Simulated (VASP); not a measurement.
# Sc (Fd-3m) in VASP: further runs

The runs below take Sc through single point, with PBE.

Everything below comes from runs of VASP 6.6.1. Logs are shortened: lines on timing, memory, paths and dates and some standing lists are left out, and cuts for length are marked.

**1. The cell of the first run**

The structure is cubic, space group Fd-3m (No. 227). Conventional cell: a = 6.523 Å, b = 6.523 Å, c = 6.523 Å, α = 90.00°, β = 90.00°, γ = 90.00°. Within 3.7 Å of Sc (site symmetry -43m) lie 4 Sc at 2.82 Å.

This isn't the form of Sc at room conditions, which is hcp.

**2. Single point, PBE (34.70 Å³/atom)**

File INCAR:

```
SYSTEM = Sc
PREC = Accurate
ENCUT = 520
EDIFF = 1E-6
ISMEAR = -1
SIGMA = 0.03
LREAL = .False.
LASPH = .True.
NELM = 80
ALGO = Normal
ISIF = 2
LWAVE = .False.
LCHARG = .False.
GGA = PE
NBANDS = 18
```

File KPOINTS:

```
regular mesh
0
Gamma
  10 10 10
  0 0 0
```

File POSCAR:

```
Sc
1.0
    0.0000000000      3.2617030271      3.2617030271
    3.2617030271      0.0000000000      3.2617030271
    3.2617030271      3.2617030271      0.0000000000
Sc
2
Direct
    0.0000000000      0.0000000000      0.0000000000
    0.2500000000      0.2500000000      0.2500000000
```

Potentials or basis: VASP PAW PBE potentials, release 64 (Sc_sv).

Run with:

```sh
$ cat potpaw_PBE.64/Sc_sv/POTCAR > POTCAR
$ mpirun -np 1 vasp_std > vasp.out
```

OUTCAR:

```text
SYSTEM = Sc
   PREC = Accurate
   ENCUT = 520
   EDIFF = 1E-6
   ISMEAR = -1
   LREAL = .False.
   LASPH = .True.
   NELM = 80
   ISIF = 2
   GGA = PE

 ion  position               nearest neighbor table
   1  0.000  0.000  0.000-   2 2.82   2 2.82   2 2.82   2 2.82
   2  0.250  0.250  0.250-   1 2.82   1 2.82   1 2.82   1 2.82

  LATTYP: Found a face centered cubic cell.
 ALAT       =     6.5234060542

  Lattice vectors:

 A1 = (   0.0000000000,   3.2617030271,   3.2617030271)
 A2 = (   3.2617030271,   0.0000000000,   3.2617030271)
 A3 = (   3.2617030271,   3.2617030271,   0.0000000000)

Analysis of symmetry for initial positions (statically):
=====================================================================
 Subroutine PRICEL returns:
 Original cell was already a primitive cell.

 Routine SETGRP: Setting up the symmetry group for a
 face centered cubic supercell.

 Subroutine GETGRP returns: Found 48 space group operations
 (whereof 24 operations were pure point group operations)
 out of a pool of 48 trial point group operations.

The static configuration has the point symmetry T_d .
 The point group associated with its full space group is O_h .

Analysis of symmetry for dynamics (positions and initial velocities):
=====================================================================
 Subroutine PRICEL returns:
 Original cell was already a primitive cell.

 Routine SETGRP: Setting up the symmetry group for a
 face centered cubic supercell.

 Subroutine GETGRP returns: Found 48 space group operations
 (whereof 24 operations were pure point group operations)
 out of a pool of 48 trial point group operations.

The dynamic configuration has the point symmetry T_d .
 The point group associated with its full space group is O_h .

 Subroutine INISYM returns: Found 48 space group operations
 (whereof 24 operations are pure point group operations),
 and found     1 'primitive' translations

----------------------------------------------------------------------------------------

                                     Primitive cell

  volume of cell :      69.4006

  direct lattice vectors                    reciprocal lattice vectors
     0.000000000  3.261703027  3.261703027    -0.153294152  0.153294152  0.153294152
     3.261703027  0.000000000  3.261703027     0.153294152 -0.153294152  0.153294152
     3.261703027  3.261703027  0.000000000     0.153294152  0.153294152 -0.153294152

  length of vectors
     4.612744657  4.612744657  4.612744657     0.265513260  0.265513260  0.265513260

  position of ions in fractional coordinates (direct lattice)
     0.000000000  0.000000000  0.000000000
     0.250000000  0.250000000  0.250000000

  ion indices of the primitive-cell ions
   primitive index   ion index
                 1           1
                 2           2

----------------------------------------------------------------------------------------

 KPOINTS: regular mesh

Automatic generation of k-mesh.
 Grid dimensions read from file:
 generate k-points for:   10   10   10

 Generating k-lattice:

  Cartesian coordinates                     Fractional coordinates (reciprocal lattice)
    -0.015329415  0.015329415  0.015329415     0.100000000  0.000000000  0.000000000
     0.015329415 -0.015329415  0.015329415     0.000000000  0.100000000  0.000000000
     0.015329415  0.015329415 -0.015329415     0.000000000  0.000000000  0.100000000

  Length of vectors
     0.026551326  0.026551326  0.026551326

  Shift w.r.t. Gamma in fractional coordinates (k-lattice)
     0.000000000  0.000000000  0.000000000

 Subroutine IBZKPT returns following result:
 ===========================================

 Found     47 irreducible k-points:

 Following reciprocal coordinates:
            Coordinates               Weight
  0.000000  0.000000  0.000000      1.000000
  0.100000  0.000000  0.000000      8.000000
  0.200000  0.000000  0.000000      8.000000
  0.300000  0.000000  0.000000      8.000000
  0.400000  0.000000  0.000000      8.000000
  0.500000  0.000000  0.000000      4.000000
[... 16 lines left out ...]
  0.300000  0.300000  0.000000      6.000000
  0.400000  0.300000  0.000000     24.000000
 [... further k-points ...]
   k-points           NKPTS =     47   k-points in BZ     NKDIM =     47   number of bands    NBANDS=     18
   number of dos      NEDOS =    301   number of ions     NIONS =      2
   total plane-waves  NPLWV =  46656
   dimension x,y,z NGX =    36 NGY =   36 NGZ =   36
   dimension x,y,z NGXF=    72 NGYF=   72 NGZF=   72
   ions per type =               2
   NGX,Y,Z   is equivalent  to a cutoff of  12.97, 12.97, 12.97 a.u.
   NGXF,Y,Z  is equivalent  to a cutoff of  25.95, 25.95, 25.95 a.u.
 SYSTEM =  Sc
   PREC   = accura    normal or accurate (medium, high low for compatibility)
   ISTART =      0    job   : 0-new  1-cont  2-samecut
   ICHARG =      2    charge: 1-file 2-atom 10-const
   ISPIN  =      1    spin polarized calculation?
   LNONCOLLINEAR =      F non collinear calculations
   LSORBIT =      F    spin-orbit coupling
   LASPH  =      T    aspherical Exc in radial PAW
   ENCUT  =  520.0 eV  38.22 Ry    6.18 a.u.   8.58  8.58  8.58*2*pi/ulx,y,z
   NELM   =     80;   NELMIN=  2; NELMDL= -5     # of ELM steps
   EDIFF  = 0.1E-05   stopping-criterion for ELM
   LREAL  =      F    real-space projection
   EDIFFG = 0.1E-04   stopping-criterion for IOM
   NSW    =      0    number of steps for IOM
   IBRION =     -1    ionic relax: 0-MD 1-quasi-New 2-CG
   NFREE  =      0    steps in history (QN), initial steepest desc. (CG)
   ISIF   =      2    stress and relaxation
   ISYM   =      2    0-nonsym 1-usesym 2-fastsym
   POTIM  = 0.5000    time-step for ionic-motion
   TEBEG  =    0.0;   TEEND  =   0.0 temperature during run
   PSTRESS=    0.0 pullay stress
   NELECT =      22.0000    total number of electrons
   NUPDOWN=      -1.0000    fix difference up-down
   EMIN   =  10.00;   EMAX   =-10.00  energy-range for DOS
   EFERMI =   0.00;   METHOD = LEGACY
   ISMEAR =    -1;   SIGMA  =   0.03  broadening in eV -4-tet -1-fermi 0-gaus
   EFERMI_NEDOS =   21; number of points for ismear=-14 and -15
   IALGO  =     38    algorithm
   IMIX   =      4    mixing-type and parameters
     AMIX     =   0.40;   BMIX     =  1.00
     AMIX_MAG =   1.60;   BMIX_MAG =  1.00
  volume/ion in A,a.u.               =      34.70       234.17
  Fermi-wavevector in a.u.,A,eV,Ry     =   1.116250  2.109406 16.953038  1.246013
  Thomas-Fermi vector in A             =   2.252862
   LORBIT       =      0    0 simple, 1 ext, 2 COOP (PROOUT), +10 PAW based schemes
   GGA     = PE    functional components
   LHFCALC =     F    Hartree Fock is set to
   AEXX    =    0.0000 exact exchange contribution
   IVDW    =     0    specifies the selected vdW correction
   LEPSILON=     F    determine dielectric tensor
   LRPA    =     F    only Hartree local field effects (RPA)
 non-spin polarized calculation
  energy-cutoff  :      520.00
  volume of cell :       69.40
 maximum number of plane-waves:      1893
 NGX is ok and might be reduce to    36
   NGX = 17   NGY = 17   NGZ = 17

 number of electron      21.9999994 magnetization

 Free energy of the ion-electron system (eV)
  ---------------------------------------------------
  ext. energy  EPLUGINS =         0.00000000
  ---------------------------------------------------
  free energy    TOTEN  =        -8.52671477 eV

  energy without entropy =       -8.51090755  energy(sigma->0) =       -8.51881116

 E-fermi :   1.7380     XC(G=0):  -8.3853

 val. band max:        1.7313947849   @ k =  -0.3000   0.4000   0.2000
 cond. band min:       1.7419951689   @ k =  -0.4000   0.4000   0.1000
 fundamental gap:      0.0106003840
 Fermi energy:         1.7379678174

 k-point     1 :       0.0000    0.0000    0.0000
  band No.  band energies     occupation
      1     -48.2506      2.00000
      2     -48.0430      2.00000
      3     -27.0142      2.00000
      4     -27.0142      2.00000
      5     -27.0142      2.00000
      6     -26.6327      2.00000
[... 10 lines left out ...]
     17       3.2979      0.00000
     18       5.1093      0.00000

 k-point     2 :       0.1000    0.0000    0.0000
  band No.  band energies     occupation
      1     -48.2469      2.00000
      2     -48.0469      2.00000
      3     -27.0187      2.00000
      4     -27.0187      2.00000
      5     -27.0137      2.00000
      6     -26.6340      2.00000
[... 10 lines left out ...]
     17       3.2900      0.00000
     18       5.1003      0.00000

 k-point     3 :       0.2000    0.0000    0.0000
  band No.  band energies     occupation
      1     -48.2362      2.00000
      2     -48.0576      2.00000
      3     -27.0301      2.00000
      4     -27.0301      2.00000
      5     -27.0127      2.00000
      6     -26.6374      2.00000
[... 10 lines left out ...]
     17       3.3181      0.00000
     18       5.0646      0.00000

 k-point     4 :       0.3000    0.0000    0.0000
  band No.  band energies     occupation
      1     -48.2210      2.00000
      2     -48.0730      2.00000
      3     -27.0434      2.00000
      4     -27.0434      2.00000
      5     -27.0117      2.00000
      6     -26.6412      2.00000
[... 10 lines left out ...]
     17       3.4856      0.00000
     18       4.9811      0.00000

 k-point     5 :       0.4000    0.0000    0.0000
  band No.  band energies     occupation
      1     -48.2059      2.00000
      2     -48.0882      2.00000
      3     -27.0535      2.00000
      4     -27.0535      2.00000
      5     -27.0111      2.00000
      6     -26.6440      2.00000
[... 10 lines left out ...]
     17       3.7569      0.00000
     18       4.8433      0.00000

 k-point     6 :       0.5000    0.0000    0.0000
  band No.  band energies     occupation
      1     -48.1990      2.00000
      2     -48.0952      2.00000
      3     -27.0573      2.00000
      4     -27.0573      2.00000
      5     -27.0109      2.00000
      6     -26.6450      2.00000
[... 10 lines left out ...]
     17       3.9127      0.00000
     18       4.7489      0.00000

 k-point     7 :       0.1000    0.1000    0.0000
  band No.  band energies     occupation
      1     -48.2456      2.00000
      2     -48.0482      2.00000
      3     -27.0241      2.00000
      4     -27.0241      2.00000
      5     -27.0052      2.00000
      6     -26.6427      2.00000
[... 10 lines left out ...]
     17       3.3130      0.00000
     18       5.0250      0.00000

 k-point     8 :       0.2000    0.1000    0.0000
  band No.  band energies     occupation
      1     -48.2371      2.00000
      2     -48.0567      2.00000
      3     -27.0359      2.00000
      4     -27.0356      2.00000
      5     -26.9977      2.00000
      6     -26.6517      2.00000
[... 10 lines left out ...]
     17       3.3572      0.00000
     18       4.9328      0.00000
[... 229 lines left out ...]
     17       3.7797      0.00000
     18       4.6868      0.00000

 k-point    20 :      -0.4000    0.2000    0.0000
  band No.  band energies     occupation
      1     -48.1872      2.00000
      2     -48.1071      2.00000
      3     -27.0966      2.00000
      4     -27.0684      2.00000
      5     -26.9446      2.00000
      6     -26.7083      2.00000
[... 10 lines left out ...]
     17       3.8210      0.00000
     18       4.5811      0.00000

 k-point    21 :      -0.3000    0.2000    0.0000
  band No.  band energies     occupation
      1     -48.1990      2.00000
      2     -48.0952      2.00000
      3     -27.0907      2.00000
      4     -27.0574      2.00000
      5     -26.9589      2.00000
      6     -26.6934      2.00000
[... 10 lines left out ...]
     17       3.9476      0.00000
     18       4.3310      0.00000

 k-point    22 :      -0.2000    0.2000    0.0000
  band No.  band energies     occupation
      1     -48.2149      2.00000
      2     -48.0791      2.00000
      3     -27.0746      2.00000
      4     -27.0440      2.00000
      5     -26.9793      2.00000
      6     -26.6721      2.00000
[... 10 lines left out ...]
     17       3.6517      0.00000
     18       4.5925      0.00000

 k-point    23 :       0.3000    0.3000    0.0000
  band No.  band energies     occupation
      1     -48.2081      2.00000
      2     -48.0861      2.00000
      3     -27.0744      2.00000
      4     -27.0744      2.00000
      5     -26.9386      2.00000
      6     -26.7157      2.00000
[... 10 lines left out ...]
     17       3.6438      0.00000
     18       4.3786      0.00000

 k-point    24 :       0.4000    0.3000    0.0000
  band No.  band energies     occupation
      1     -48.1931      2.00000
      2     -48.1011      2.00000
      3     -27.0875      2.00000
      4     -27.0840      2.00000
      5     -26.9158      2.00000
      6     -26.7395      2.00000
[... 10 lines left out ...]
     17       3.8439      0.00000
     18       4.2458      0.00000

 [... further k-points ...]

------------------------ aborting loop because EDIFF is reached ----------------------------------------

  FORCE on cell =-STRESS in cart. coord.  units (eV):
  Direction    XX          YY          ZZ          XY          YZ          ZX
  --------------------------------------------------------------------------------------
  -------------------------------------------------------------------------------------
  Total       -0.0718894     -0.0718894     -0.0718894      0.0000000     -0.0000000     -0.0000000
  in kB       -1.6596331     -1.6596331     -1.6596331      0.0000000     -0.0000000     -0.0000000
  external PRESSURE =      -1.6596331 kB  Pullay stress =       0.0000000 kB

 VOLUME and BASIS-vectors are now :
 -----------------------------------------------------------------------------
  energy-cutoff  :      520.00
  volume of cell :       69.40
      direct lattice vectors                 reciprocal lattice vectors
     0.000000000  3.261703027  3.261703027    -0.153294152  0.153294152  0.153294152
     3.261703027  0.000000000  3.261703027     0.153294152 -0.153294152  0.153294152
     3.261703027  3.261703027  0.000000000     0.153294152  0.153294152 -0.153294152

 POSITION                                       TOTAL-FORCE (eV/Angst)
 -----------------------------------------------------------------------------------
      0.00000      0.00000      0.00000         0.000000      0.000000      0.000000
      1.63085      1.63085      1.63085        -0.000000     -0.000000     -0.000000
 -----------------------------------------------------------------------------------
    total drift:                                0.000000      0.000000      0.000000

  FREE ENERGIE OF THE ION-ELECTRON SYSTEM (eV)
  ---------------------------------------------------
  free  energy   TOTEN  =        -8.5267147699 eV

  energy  without entropy=       -8.5109075502  energy(sigma->0) =       -8.51881116
```

It took 70 s on 1 thread of Intel Xeon 8259CL, shared host; peak memory 0.22 GiB.

What came out:

- Free energy: -8.5267 eV
- Pressure: -0.2 GPa
- Band gap on the k mesh: zero (bands 11 and 12 overlap by 0.62 eV)

**3. Single point, PBE (35.71 Å³/atom)**

This run uses another cell than the first one, of 35.71 Å³/atom.

File INCAR:

```
SYSTEM = Sc
PREC     = Accurate       ! precision mode
ENCUT    = 520            ! plane-wave cutoff, eV
EDIFF    = 1E-6           ! SCF threshold, eV
ISMEAR   = -1             ! smearing method
SIGMA    = 0.03           ! smearing width, eV
LREAL    = .FALSE.        ! projectors in reciprocal space
LASPH    = .TRUE.         ! aspherical terms in the spheres
NELM     = 100            ! most SCF steps
ALGO     = Normal         ! electronic algorithm
ISIF     = 2              ! what is computed and relaxed
LWAVE    = .FALSE.        ! write WAVECAR
LCHARG   = .FALSE.        ! write CHGCAR
GGA      = PE             ! functional
NBANDS   = 18             ! bands
```

File KPOINTS:

```
Automatic mesh
0
G
  10 10 10
  0 0 0
```

File POSCAR:

```
Sc
1.0
    0.0000000000      3.2930674802      3.2930674802
    3.2930674802      0.0000000000      3.2930674802
    3.2930674802      3.2930674802      0.0000000000
Sc
2
Direct
    0.0000000000      0.0000000000      0.0000000000
    0.2500000000      0.2500000000      0.2500000000
```

Potentials or basis: VASP PAW PBE potentials, release 64 (Sc_sv).

Run with:

```sh
$ cat potpaw_PBE.64/Sc_sv/POTCAR > POTCAR
$ mpirun -np 1 vasp_std > vasp.out
```

Wall time 76 s (1 thread of Intel Xeon 8259CL, shared host); peak memory 0.22 GiB.

Results (log left out):

```yaml
Free_energy: -8.5244 eV
Pressure: -0.3 GPa
Band_gap_on_the_k_mesh: zero (bands 11 and 12 overlap by 0.67 eV)
```

Levels at points of the mesh, in eV from the Fermi level:
```
           k point  band 8  band 9  band 10  band 11  band 12  band 13  band 14  band 15
(0.00, 0.00, 0.00)  -28.42   -4.01     0.04     0.04     0.20     0.20     0.20     1.53
(0.50, 0.00, 0.00)  -28.38   -1.88    -0.93     0.00     0.00     0.32     0.32     0.36
(0.50, 0.50, 0.00)  -28.34   -0.96    -0.96    -0.30    -0.30     0.43     0.43     1.60
```
